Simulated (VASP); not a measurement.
# WC (P-6m2) in VASP: elastic constants with PBEsol

Aim: the elastic constants of WC with PBEsol.

All numbers are computed with VASP 6.6.1; they aren't measurements. Logs are shortened: lines on timing, memory, paths and dates and some standing lists are left out, and cuts for length are marked.

**1. The cell of the first run**

The structure is hexagonal, space group P-6m2 (No. 187). Conventional cell: a = 2.863 Å, b = 2.863 Å, c = 2.801 Å, α = 90.00°, β = 90.00°, γ = 120.00°. W (site symmetry -6m2) has 6 C at 2.17 Å and 8 W at 2.80 to 2.86 Å within 2.9 Å. Within 2.9 Å of C (site symmetry -6m2) lie 6 W at 2.17 Å and 8 C at 2.80 to 2.86 Å.

**2. Elastic constants, PBEsol**

INCAR reads:

```
PREC     = Accurate       # precision mode
ENCUT    = 600            # plane-wave cutoff, eV
EDIFF    = 1E-8           # SCF threshold, eV
ISMEAR   = -1             # smearing method
SIGMA    = 0.08           # smearing width, eV
LREAL    = F              # projectors in reciprocal space
LASPH    = T              # aspherical terms in the spheres
NELM     = 100            # most SCF steps
ALGO     = Normal         # electronic algorithm
ISIF     = 3              # what is computed and relaxed
LWAVE    = F              # write WAVECAR
LCHARG   = F              # write CHGCAR
GGA      = PS             # functional
NBANDS   = 16             # bands
IBRION   = 6              # ionic algorithm
NFREE    = 2            
POTIM    = 0.015          # step
NSW      = 1              # ionic steps
```

KPOINTS reads:

```
Automatic mesh
0
Gamma
  18 18 16
```

POSCAR reads:

```
WC
1.0
    2.8629113554      0.0000000000      0.0000000000
   -1.4314556777      2.4793539625      0.0000000000
    0.0000000000      0.0000000000      2.8006367875
W C
1 1
Direct
    0.0000000000      0.0000000000      0.0000000000
    0.6666666667      0.3333333333      0.5000000000
```

Potentials or basis: VASP PAW PBE potentials, release 64 (W_sv, C).

Command:

```bash
$ cat potpaw_PBE.64/W_sv/POTCAR potpaw_PBE.64/C/POTCAR > POTCAR
$ mpirun -np 1 vasp_std > vasp.out
```

OUTCAR:

```text
PREC = Accurate
   ENCUT = 600
   EDIFF = 1E-8
   ISMEAR = -1
   LREAL = F
   LASPH = T
   NELM = 100
   ISIF = 3
   GGA = PS
   IBRION = 6
   NFREE = 2
   POTIM = 0.015
   NSW = 1

 ion  position               nearest neighbor table
   1  0.000  0.000  0.000-   2 2.17   2 2.17   2 2.17   2 2.17   2 2.17   2 2.17
   2  0.667  0.333  0.500-   1 2.17   1 2.17   1 2.17   1 2.17   1 2.17   1 2.17

  LATTYP: Found a hexagonal cell.
 ALAT       =     2.8629113554
 C/A-ratio  =     0.9782478183

  Lattice vectors:

 A1 = (   2.8629113554,   0.0000000000,   0.0000000000)
 A2 = (  -1.4314556777,   2.4793539625,   0.0000000000)
 A3 = (   0.0000000000,   0.0000000000,   2.8006367875)

Analysis of symmetry for initial positions (statically):
=====================================================================
 Subroutine PRICEL returns:
 Original cell was already a primitive cell.

 Routine SETGRP: Setting up the symmetry group for a
 hexagonal supercell.

 Subroutine GETGRP returns: Found 12 space group operations
 (whereof 12 operations were pure point group operations)
 out of a pool of 24 trial point group operations.

The static configuration has the point symmetry D_3h.

Analysis of symmetry for dynamics (positions and initial velocities):
=====================================================================
 Subroutine PRICEL returns:
 Original cell was already a primitive cell.

 Routine SETGRP: Setting up the symmetry group for a
 hexagonal supercell.

 Subroutine GETGRP returns: Found 12 space group operations
 (whereof 12 operations were pure point group operations)
 out of a pool of 24 trial point group operations.

The dynamic configuration has the point symmetry D_3h.

[... 346 lines left out ...]
 k-point     1 :       0.0000    0.0000    0.0000
  band No.  band energies     occupation
      1     -62.2877      2.00000
      2     -26.2799      2.00000
      3     -26.1512      2.00000
      4     -26.1512      2.00000
      5      -3.2035      2.00000
      6       6.9661      2.00000
[... 433 lines left out ...]
      3     -26.4410      2.00000
      4     -26.1457      2.00000
      5       0.3636      2.00000
      6       4.4707      2.00000
[... 8 lines left out ...]
     15      25.8984      0.00000
     16      29.6151      0.00000

 [... further k-points ...]

------------------------ aborting loop because EDIFF is reached ----------------------------------------

  FORCE on cell =-STRESS in cart. coord.  units (eV):
  Direction    XX          YY          ZZ          XY          YZ          ZX
  --------------------------------------------------------------------------------------
  -------------------------------------------------------------------------------------
  Total        2.0305489      2.0305489      2.0810030      0.0000000      0.0000000      0.0000000
  in kB      163.6518118    163.6518118    167.7181475      0.0000000      0.0000000      0.0000000
  external PRESSURE =     165.0072570 kB  Pullay stress =       0.0000000 kB
[... 17 lines left out ...]
  FREE ENERGIE OF THE ION-ELECTRON SYSTEM (eV)
  ---------------------------------------------------
  free  energy   TOTEN  =       -23.8635205274 eV

  energy  without entropy=      -23.8572685164  energy(sigma->0) =      -23.86039452

 INTERNAL STRAIN TENSORS FROM STRAINED CELLS
 ============================================

 INTERNAL STRAIN TENSOR FOR ION    1 for displacements in x,y,z  (eV/Angst):
          X           Y           Z          XY          YZ          ZX
  --------------------------------------------------------------------------------
  x    -0.00000    -0.00000     0.00000     7.42657    -0.00000    -0.00000
  y     7.43422    -7.43372     0.00000    -0.00018    -0.00029     0.00019
  z     0.00000     0.00000     0.00000     0.00000     0.00417     0.00000

 INTERNAL STRAIN TENSORS FROM DISPLACED ATOMS
 ============================================

 INTERNAL STRAIN TENSOR FOR ION    1 for displacements in x,y,z  (eV/Angst):
          X           Y           Z          XY          YZ          ZX
  --------------------------------------------------------------------------------
  x     0.00000     0.00000     0.00000     7.44042     0.00000     0.00000
  y     7.44042    -7.44042     0.00000     0.00000     0.00000     0.00000
  z     0.00000     0.00000     0.00000     0.00000     0.00000     0.00000

 INTERNAL STRAIN TENSOR FOR ION    2 for displacements in x,y,z  (eV/Angst):
          X           Y           Z          XY          YZ          ZX
  --------------------------------------------------------------------------------
  x     0.00000     0.00000     0.00000    -7.44289     0.00000     0.00000
  y    -7.44289     7.44289     0.00000    -0.00000     0.00000     0.00000
  z     0.00000     0.00000     0.00000     0.00000     0.00000     0.00000

 Eigenvectors and eigenvalues of the dynamical matrix
 ----------------------------------------------------

   1 f  =   19.639571 THz   123.399062 2PiTHz  655.105565 cm-1    81.222702 meV
             X         Y         Z           dx          dy          dz
      0.000000  0.000000  0.000000    -0.247629   -0.000001   -0.000000
      1.431456  0.826451  1.400318     0.968855    0.000003   -0.000000
[... 21 lines left out ...]
   6 f/i=    0.000601 THz     0.003773 2PiTHz    0.020032 cm-1     0.002484 meV
             X         Y         Z           dx          dy          dz
      0.000000  0.000000  0.000000    -0.000000    0.000000    0.968845
      1.431456  0.826451  1.400318    -0.000000    0.000000    0.247667

--------------------------------------------------------------------------------------------------------

 ELASTIC MODULI CONTR FROM IONIC RELAXATION (kBar)
 Direction    XX          YY          ZZ          XY          YZ          ZX
 --------------------------------------------------------------------------------
 XX        -250.8436    250.8436      0.0000      0.0000      0.0000      0.0000
 YY         250.8436   -250.8436      0.0000     -0.0000      0.0000      0.0000
 ZZ           0.0000      0.0000      0.0000      0.0000      0.0000      0.0000
 XY           0.0000     -0.0000      0.0000   -250.8436      0.0000      0.0000
 YZ           0.0000      0.0000      0.0000      0.0000      0.0000      0.0000
 ZX           0.0000      0.0000      0.0000      0.0000      0.0000      0.0000
 --------------------------------------------------------------------------------

 TOTAL ELASTIC MODULI (kBar)
 Direction    XX          YY          ZZ          XY          YZ          ZX
 --------------------------------------------------------------------------------
 XX        8107.2663   2886.6029   2198.8050      0.0000     -0.0000     -0.0000
 YY        2886.6029   8107.2663   2198.8050     -0.0000      0.0000      0.0000
 ZZ        2198.8050   2198.8050  10846.8072     -0.0000      0.0000      0.0000
 XY           0.0000     -0.0000     -0.0000   2610.3317      0.0000      0.0000
 YZ           0.0000      0.0000      0.0000     -0.0000   3581.1261      0.0000
 ZX           0.0000      0.0000      0.0000      0.0000      0.0000   3581.1254
 --------------------------------------------------------------------------------
```

OSZICAR:

```text
N       E                     dE             d eps       ncg     rms          rms(c)
DAV:   1     0.117539129773E+03    0.11754E+03   -0.10200E+04 10656   0.139E+03
DAV:   2    -0.232917095864E+02   -0.14083E+03   -0.13609E+03 12592   0.361E+02
DAV:   3    -0.267421165986E+02   -0.34504E+01   -0.34378E+01 11856   0.526E+01
DAV:   4    -0.267598419529E+02   -0.17725E-01   -0.17724E-01 13728   0.424E+00
[... 233 lines left out ...]
DAV:   3    -0.238635154445E+02    0.57921E-03   -0.14165E-03 17880   0.294E-01    0.287E-02
DAV:   4    -0.238635210510E+02   -0.56065E-05   -0.12624E-04 18840   0.106E-01    0.144E-02
DAV:   5    -0.238635205908E+02    0.46023E-06   -0.26975E-06 21080   0.237E-02    0.331E-03
DAV:   6    -0.238635205361E+02    0.54629E-07   -0.19316E-07 18592   0.681E-03    0.127E-03
DAV:   7    -0.238635205274E+02    0.86984E-08   -0.24493E-08 18168   0.213E-03
  21 F= -.23863521E+02 E0= -.23860395E+02  d E =-.625201E-02
```

stdout:

```text
POSCAR found type information on POSCAR W C
 POSCAR found :  2 types and       2 ions
 scaLAPACK will be used
 -----------------------------------------------------------------------------
|                                                                             |
|                                                                             |
|     You enforced a specific xc type in the INCAR file but a different       |
|     I HOPE YOU KNOW WHAT YOU ARE DOING!                                     |
[... 40 lines left out ...]
 Finite differences progress:
 bond charge predicted
 Finite differences progress:
 bond charge predicted
 Finite differences progress:
 bond charge predicted
 Finite differences progress:
 bond charge predicted
 Finite differences progress:
 bond charge predicted
 Finite differences progress:
 bond charge predicted
 Finite differences progress:
```

Run time: 1.7 h. Hardware: 1 thread of Oxide Virtual Turin-like, shared host; peak memory 0.95 GiB.

Results:

* Voigt bulk modulus: 479 GPa
* Highest phonon frequency at Γ: 655 cm⁻¹

Phonon frequencies in cm⁻¹ (negative: imaginary):
```csv
q point,frequencies
"(0.000, 0.000, 0.000)",0 0 0 640 655 655
```

Elastic tensor in Voigt notation (GPa, in the Cartesian axes of the cell as first typed):
```
 827  305  236    0    0    0
 305  827  236    0    0    0
 236  236 1101    0    0    0
   0    0    0  358    0    0
   0    0    0    0  358    0
   0    0    0    0    0  261
```

Clamped-ion elastic tensor (GPa):
```
 852  280  236    0    0    0
 280  852  236    0    0    0
 236  236 1101    0    0    0
   0    0    0  358    0    0
   0    0    0    0  358    0
   0    0    0    0    0  286
```

Note on the elastic constants: the cell is under a pressure of 16.4 GPa, the mean of the first three numbers on OUTCAR's first "in kB" line. That line isn't among those quoted here. By convention, VASP's IBRION = 6 tables give the curvature of the energy in logarithmic strain, while the moduli and stability follow from the slopes of stress against strain. In a stressed cell the two differ by the pressure in the nine constants of the upper-left block (C11, C12, …, C33). So 16.4 GPa was added to those nine, and the others, such as C44, are unchanged. That makes C11 827 GPa in place of 811, and the Voigt bulk modulus 479 GPa in place of 463. The table in the OUTCAR excerpt is as VASP printed it.

Caveat: the cell is under stress, which shifts elastic constants; the PAW data sets were made with another functional, which shifts forces and pressure a little; spin-orbit coupling is left out, which moves the levels of the heavy elements.
